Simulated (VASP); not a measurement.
# PrScO (Pm) in VASP: single point with PBE

Aim: the single point of PrScO with PBE.

All numbers are computed with VASP 6.6.1; they aren't measurements. Logs are shortened: lines on timing, memory, paths and dates and some standing lists are left out, and cuts for length are marked.

## 1. The cell of the first run

It takes space group Pm (No. 6, monoclinic). Conventional cell: a = 3.530 Å, b = 5.685 Å, c = 3.594 Å, α = 90.00°, β = 119.11°, γ = 90.00°. Pr (site symmetry m) has 2 O at 2.84 Å and 6 Sc at 3.51 to 3.52 Å and 6 Pr at 3.53 to 3.61 Å within 3.7 Å. Within 2.7 Å of Sc (site symmetry m) lie 3 O at 2.06 to 2.07 Å. O (site symmetry m) has 3 Sc at 2.06 to 2.07 Å within 2.7 Å.

The cell was built from a structure type or drawn by symmetry, and may not be a known phase.

## 2. Single point, PBE

INCAR reads:

```
ALGO = Normal ; EDIFF = 1E-6
ENCUT = 600 ; GGA = PE
GGA_COMPAT = F ; ISIF = 2
ISMEAR = 0 ; LASPH = T
LCHARG = F ; LMAXMIX = 6
LREAL = F ; LWAVE = F
NBANDS = 21 ; NELM = 200
PREC = Accurate ; SIGMA = 0.2
```

KPOINTS reads:

```
k-points
0
Gamma
  7 4 4
```

POSCAR reads:

```
PrScO
1.0
    3.5242645088      0.0000000000     -0.2020463502
    0.0000000000      5.6846462153      0.0000000000
   -1.5656480325      0.0000000000      3.2347669303
Pr Sc O
1 1 1
Direct
    0.5792497948      0.0000000000      0.5404580130
    0.9081620593      0.5000000000      0.1948777762
    0.5767452859      0.5000000000      0.5353784908
```

Potentials or basis: VASP PAW PBE potentials, release 64 (Pr_3, Sc_sv, O), 4f in core.

The run is started by

```sh
cat potpaw_PBE.64/Pr_3/POTCAR potpaw_PBE.64/Sc_sv/POTCAR potpaw_PBE.64/O/POTCAR > POTCAR
mpirun -np 1 vasp_std > vasp.out
```

OUTCAR:

```text
EDIFF = 1E-6
   ENCUT = 600
   GGA = PE
   ISIF = 2
   ISMEAR = 0
   LASPH = T
   LREAL = F
   NELM = 200
   PREC = Accurate

 ion  position               nearest neighbor table
   1  0.579  0.000  0.540-   3 2.84   3 2.84   2 3.51   2 3.51   2 3.52   2 3.52   2 3.52   2 3.52

   2  0.908  0.500  0.195-   3 2.06   3 2.06   3 2.07   1 3.51   1 3.51   1 3.52   1 3.52   1 3.52
                             1 3.52
   3  0.577  0.500  0.535-   2 2.06   2 2.06   2 2.07   1 2.84   1 2.84

  LATTYP: Found a simple monoclinic cell.
 ALAT       =     3.5300514239
 B/A-ratio  =     1.6103579049
 C/A-ratio  =     1.0180419713
 COS(beta)  =    -0.4864644053

  Lattice vectors:

 A1 = (   3.5242645088,   0.0000000000,  -0.2020463502)
 A2 = (   0.0000000000,   5.6846462153,   0.0000000000)
 A3 = (  -1.5656480325,   0.0000000000,   3.2347669303)

Analysis of symmetry for initial positions (statically):
=====================================================================
 Subroutine PRICEL returns:
 Original cell was already a primitive cell.

 Routine SETGRP: Setting up the symmetry group for a
 simple monoclinic supercell.

 Subroutine GETGRP returns: Found  2 space group operations
 (whereof  2 operations were pure point group operations)
 out of a pool of  4 trial point group operations.

The static configuration has the point symmetry C_1h.

Analysis of symmetry for dynamics (positions and initial velocities):
=====================================================================
 Subroutine PRICEL returns:
 Original cell was already a primitive cell.

 Routine SETGRP: Setting up the symmetry group for a
 simple monoclinic supercell.

 Subroutine GETGRP returns: Found  2 space group operations
 (whereof  2 operations were pure point group operations)
 out of a pool of  4 trial point group operations.

The dynamic configuration has the point symmetry C_1h.

 Subroutine INISYM returns: Found  2 space group operations
 (whereof  2 operations are pure point group operations),
 and found     1 'primitive' translations

----------------------------------------------------------------------------------------

                                     Primitive cell

  volume of cell :      63.0077

  direct lattice vectors                    reciprocal lattice vectors
[... 85 lines left out ...]
   LSORBIT =      F    spin-orbit coupling
   LASPH  =      T    aspherical Exc in radial PAW
   ENCUT  =  600.0 eV  44.10 Ry    6.64 a.u.   7.05 11.35  7.18*2*pi/ulx,y,z
   NELM   =    200;   NELMIN=  2; NELMDL= -5     # of ELM steps
   EDIFF  = 0.1E-05   stopping-criterion for ELM
   LREAL  =      F    real-space projection
   EDIFFG = 0.1E-04   stopping-criterion for IOM
   NSW    =      0    number of steps for IOM
   IBRION =     -1    ionic relax: 0-MD 1-quasi-New 2-CG
   NFREE  =      0    steps in history (QN), initial steepest desc. (CG)
   ISIF   =      2    stress and relaxation
   ISYM   =      2    0-nonsym 1-usesym 2-fastsym
   POTIM  = 0.5000    time-step for ionic-motion
   TEBEG  =    0.0;   TEEND  =   0.0 temperature during run
   PSTRESS=    0.0 pullay stress
   NELECT =      28.0000    total number of electrons
   NUPDOWN=      -1.0000    fix difference up-down
   EMIN   =  10.00;   EMAX   =-10.00  energy-range for DOS
   EFERMI =   0.00;   METHOD = LEGACY
   ISMEAR =     0;   SIGMA  =   0.20  broadening in eV -4-tet -1-fermi 0-gaus
   EFERMI_NEDOS =   21; number of points for ismear=-14 and -15
   IALGO  =     38    algorithm
   IMIX   =      4    mixing-type and parameters
     AMIX     =   0.40;   BMIX     =  1.00
     AMIX_MAG =   1.60;   BMIX_MAG =  1.00
  volume/ion in A,a.u.               =      21.00       141.73
  Fermi-wavevector in a.u.,A,eV,Ry     =   1.249289  2.360814 21.234927  1.560723
  Thomas-Fermi vector in A             =   2.383336
   LORBIT       =      0    0 simple, 1 ext, 2 COOP (PROOUT), +10 PAW based schemes
   GGA     = PE    functional components
   LHFCALC =     F    Hartree Fock is set to
   AEXX    =    0.0000 exact exchange contribution
   IVDW    =     0    specifies the selected vdW correction
   LEPSILON=     F    determine dielectric tensor
   LRPA    =     F    only Hartree local field effects (RPA)
 non-spin polarized calculation
 Gauss-broadening in eV      SIGMA  =   0.20
  energy-cutoff  :      600.00
  volume of cell :       63.01
 maximum number of plane-waves:      2118
   NGX = 15   NGY = 23   NGZ = 15

 number of electron      28.0000002 magnetization

 Free energy of the ion-electron system (eV)
  ---------------------------------------------------
  ext. energy  EPLUGINS =         0.00000000
  ---------------------------------------------------
  free energy    TOTEN  =       -21.56870123 eV

  energy without entropy =      -21.52130436  energy(sigma->0) =      -21.54500279

 E-fermi :   4.4896     XC(G=0): -10.1309

 val. band max:        4.4469375929   @ k =   0.2857   0.0000   0.2500
 cond. band min:       4.5018024702   @ k =  -0.4286   0.0000   0.2500
 fundamental gap:      0.0548648773
 Fermi energy:         4.4896440268

 k-point     1 :       0.0000    0.0000    0.0000
  band No.  band energies     occupation
      1     -45.3600      2.00000
      2     -31.7703      2.00000
      3     -24.0052      2.00000
      4     -24.0025      2.00000
      5     -23.9686      2.00000
      6     -15.1753      2.00000
[... 565 lines left out ...]
     20       7.9555      0.00000
     21       8.1471      0.00000

 [... further k-points ...]

------------------------ aborting loop because EDIFF is reached ----------------------------------------

  FORCE on cell =-STRESS in cart. coord.  units (eV):
  Direction    XX          YY          ZZ          XY          YZ          ZX
  --------------------------------------------------------------------------------------
  -------------------------------------------------------------------------------------
  Total        0.4933010      0.1158329      0.2293507      0.0000000      0.0000000     -0.0229375
  in kB       12.5437920      2.9454302      5.8319919      0.0000000      0.0000000     -0.5832605
  external PRESSURE =       7.1070714 kB  Pullay stress =       0.0000000 kB

 VOLUME and BASIS-vectors are now :
 -----------------------------------------------------------------------------
  energy-cutoff  :      600.00
  volume of cell :       63.01
      direct lattice vectors                 reciprocal lattice vectors
     3.524264509  0.000000000 -0.202046350     0.291845307  0.000000000  0.141255009
     0.000000000  5.684646215  0.000000000     0.000000000  0.175912442  0.000000000
    -1.565648032  0.000000000  3.234766930     0.018228911  0.000000000  0.317964194

 POSITION                                       TOTAL-FORCE (eV/Angst)
 -----------------------------------------------------------------------------------
      1.19526      0.00000      1.63122        -0.000702      0.000000     -0.004152
      2.89549      2.84232      0.44689         0.004027      0.000000      0.006145
      1.19439      2.84232      1.61530        -0.003325      0.000000     -0.001993
 -----------------------------------------------------------------------------------
    total drift:                               -0.000180     -0.000000     -0.000080

  FREE ENERGIE OF THE ION-ELECTRON SYSTEM (eV)
  ---------------------------------------------------
  free  energy   TOTEN  =       -21.5687012258 eV

  energy  without entropy=      -21.5213043558  energy(sigma->0) =      -21.54500279
```

It took 61 s on 1 thread of Intel Xeon Platinum 8488C (Sapphire Rapids), shared host; peak memory 0.24 GiB.

Results:

* Free energy: -21.5687 eV
* Pressure: 0.7 GPa
* Largest force: 0.007 eV/Å
* Band gap on the k mesh: zero (bands 14 and 15 overlap by 0.89 eV)

Forces in eV/Å, atoms in the order of the input:
```
Pr  -0.001  0.000 -0.004
Sc   0.004  0.000  0.006
O   -0.003  0.000 -0.002
```

Caveat: the k points lie up to 0.44 Å⁻¹ apart, too coarse for converged energies and pressures of a metal; spin-orbit coupling is left out, which moves the levels of the heavy elements; the 4f electrons are frozen in the core, so they carry no moment and show no levels; the run has no spin polarisation.
